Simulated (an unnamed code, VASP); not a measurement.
**Ni in VASP and in the unnamed code**

```
CELL_PARAMETERS angstrom
0.00000 3.51710 3.51710
1.75855 0.00000 1.75855
1.75855 1.75855 0.00000
ATOMIC_POSITIONS crystal
Ni 0.00000 0.00000 0.00000
Ni 0.50000 0.00000 0.00000
```

Alike in both runs: task single point; functional r2SCAN; k mesh 7 × 14 × 14; occupations fermi-dirac, width 0.1 eV; collinear spin.

|  | VASP | unnamed code |
| --- | --- | --- |
| version | VASP 6.6.1 | unnamed code |
| potentials or method | VASP PAW PBE potentials, release 64 (Ni) | PAW, plane waves, scalar-relativistic |
| plane-wave cutoff (eV) | 660 | 500 |
| valence electrons in the cell | 20 | 36 |

```csv
,VASP,unnamed code,unnamed code less VASP
pressure (GPa),-6.2,-6.4,-0.22
net moment per atom (μB),0.74,0.75,+0.014
size of the moment on the site where the two differ most (μB),0.76,0.82,+0.059
```

VASP's potentials were made for PBE, not for r2SCAN. Site moments also hang on the region over which each program counts them. VASP's potentials hold 20 valence electrons a cell and the unnamed code's 36, so a difference there can come from the potentials and not from the codes. The unnamed code's warnings: stability check not made.
